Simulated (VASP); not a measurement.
A run of VASP 6.6.1 is set up as follows.

File POSCAR:

```
YN
1.0
    0.0000000000      2.5099835894      2.4176358364
    2.5099835894      0.0000000000      2.4176358364
    2.5099835894      2.5099835894      0.0000000000
Y N
1 1
Direct
    0.0000000000      0.0000000000      0.0000000000
    0.5000000000      0.5000000000      0.5000000000
```

File INCAR.step1:

```
PREC = Accurate
ENCUT = 520
EDIFF = 1E-5
ISMEAR = -1
SIGMA = 0.02
LREAL = F
LASPH = T
NELM = 100
ALGO = Normal
ISIF = 2
LWAVE = T
NBANDS = 15
GGA = PE
```

The input INCAR.step2:

```
PREC = Accurate
ENCUT = 520
EDIFF = 1E-6
ISMEAR = -1
SIGMA = 0.02
LREAL = F
LASPH = T
NELM = 100
ALGO = Normal
ISIF = 2
LWAVE = F
LCHARG = T
GGA = PE
LHFCALC = T
HFSCREEN = 0.2079
PRECFOCK = Normal
LELF = T
LVHAR = T
NBANDS = 15
ISTART = 1
```

The input KPOINTS:

```
regular mesh
0
Gamma
  6 6 6
```

Potentials or basis: VASP PAW PBE potentials, release 64 (Y_sv, N).

Run with:

```bash
$ cat potpaw_PBE.64/Y_sv/POTCAR potpaw_PBE.64/N/POTCAR > POTCAR
$ cp INCAR.step1 INCAR
$ mpirun -np 1 vasp_std > vasp.out
$ cp INCAR.step2 INCAR
$ mpirun -np 1 vasp_std > vasp.out
```

(1) What does it give for the pressure?

(2) Predict the band gap on the k mesh.

Results:

(1) -7.0 GPa.

(2) 1.01 eV (least direct gap 1.59 eV).

Caveat: the cell differs from its parent crystal (epitaxial xy strain +2.5%); the stress differs along the axes, from -10 to -2 GPa; the PAW data sets were made with another functional, which shifts forces and pressure a little.

The HSE06 single point behind this (2 atoms in its input) needed 39 min of wall time on one MPI rank of Intel Xeon Platinum 8488C (Sapphire Rapids). The host was shared with other jobs, which can slow a run.
